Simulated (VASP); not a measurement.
Write the native input for VASP 6.6.1 that does the following.

```yaml
Task: single point
Functional: PBE
Potentials_or_basis: VASP PAW PBE potentials, release 64 (Te, W_sv, Ag)
Cutoff: 400 eV
k_mesh: 4 × 4 × 3, shifted
Occupations: fermi-dirac, width 0.1 eV
Spin: no spin polarisation
Dipole_correction: no
k_mesh_for_the_DOS: 6 × 6 × 5
Occupations_for_the_DOS: tetrahedron
Further_INCAR_settings: ALGO = Normal; EDIFF = 1e-06
```

AgTe2W:

```
Te W Ag
1.0
     0.00191    6.10191   -0.01155
     6.07496    0.00191    0.00586
     3.03269    3.06323   -5.96054
Te W Ag
4 2 2
Direct
  0.33939 0.27539 0.78456
  0.61631 0.14792 0.19965
  0.84552 0.83462 0.80831
  0.11410 0.60228 0.24703
  0.47468 0.54748 0.01709
  0.23935 0.71112 0.47409
  0.01069 0.01452 0.05145
  0.70833 0.22329 0.48074
```

The input as run:

POSCAR

```
AgTe2W
1.0
    0.0019050000      6.1019070000     -0.0115540000
    6.0749620000      0.0019050000      0.0058560000
    3.0326930000      3.0632330000     -5.9605430000
Te W Ag
4 2 2
Direct
    0.3393900000      0.2753870000      0.7845610000
    0.6163090000      0.1479220000      0.1996470000
    0.8455160000      0.8346210000      0.8083060000
    0.1140960000      0.6022750000      0.2470280000
    0.4746760000      0.5474750000      0.0170880000
    0.2393470000      0.7111190000      0.4740870000
    0.0106900000      0.0145160000      0.0514520000
    0.7083340000      0.2232950000      0.4807390000
```

INCAR.step1

```
SYSTEM = AgTe2W
ALGO     = Normal         ! electronic algorithm
EDIFF    = 1E-6           ! SCF threshold, eV
ENCUT    = 400            ! plane-wave cutoff, eV
GGA      = PE             ! functional
GGA_COMPAT= .False.      
ISIF     = 2              ! what is computed and relaxed
ISMEAR   = -1             ! smearing method
LASPH    = .True.         ! aspherical terms in the spheres
LCHARG   = .True.         ! write CHGCAR
LMAXMIX  = 4              ! l up to which the mixer works
LORBIT   = 11             ! projections on sites
LREAL    = .False.        ! projectors in reciprocal space
LWAVE    = .False.        ! write WAVECAR
NBANDS   = 47             ! bands
NEDOS    = 2001           ! points of the DOS
NELM     = 120            ! most SCF steps
PREC     = Accurate       ! precision mode
SIGMA    = 0.1            ! smearing width, eV
```

KPOINTS.step1

```
Automatic mesh
0
Gamma
  4 4 3
  0.5 0 0.5
```

INCAR.step2

```
SYSTEM = AgTe2W
ALGO     = Normal         ! electronic algorithm
EDIFF    = 1E-6           ! SCF threshold, eV
ENCUT    = 400            ! plane-wave cutoff, eV
GGA      = PE             ! functional
GGA_COMPAT= .False.      
ICHARG   = 11             ! starting density
ISIF     = 2              ! what is computed and relaxed
ISMEAR   = -5             ! smearing method
LASPH    = .True.         ! aspherical terms in the spheres
LCHARG   = .False.        ! write CHGCAR
LMAXMIX  = 4              ! l up to which the mixer works
LORBIT   = 11             ! projections on sites
LREAL    = .False.        ! projectors in reciprocal space
LWAVE    = .False.        ! write WAVECAR
NEDOS    = 1001           ! points of the DOS
NELM     = 120            ! most SCF steps
PREC     = Accurate       ! precision mode
SIGMA    = 0.1            ! smearing width, eV
```

KPOINTS.step2

```
k-points
0
Gamma
  6 6 5
  0 0 0
```

Potentials or basis: VASP PAW PBE potentials, release 64 (Te, W_sv, Ag).

Launch:

```bash
$ cat potpaw_PBE.64/Te/POTCAR potpaw_PBE.64/W_sv/POTCAR potpaw_PBE.64/Ag/POTCAR > POTCAR
$ cp INCAR.step1 INCAR
$ cp KPOINTS.step1 KPOINTS
$ mpirun -np 1 vasp_std > vasp.out
$ cp INCAR.step2 INCAR
$ cp KPOINTS.step2 KPOINTS
$ mpirun -np 1 vasp_std > vasp.out
```

Results of the run:

* Valence electrons inside the program's atomic spheres: Te 3.53, 3.48, 3.50, 3.73; W 12.30, 11.87; Ag 10.38, 9.96

Run time: 7.3 min on 1 thread of Intel(R) Xeon(R) Platinum 8488C (Sapphire Rapids) (shared host), peak memory 0.62 GiB.
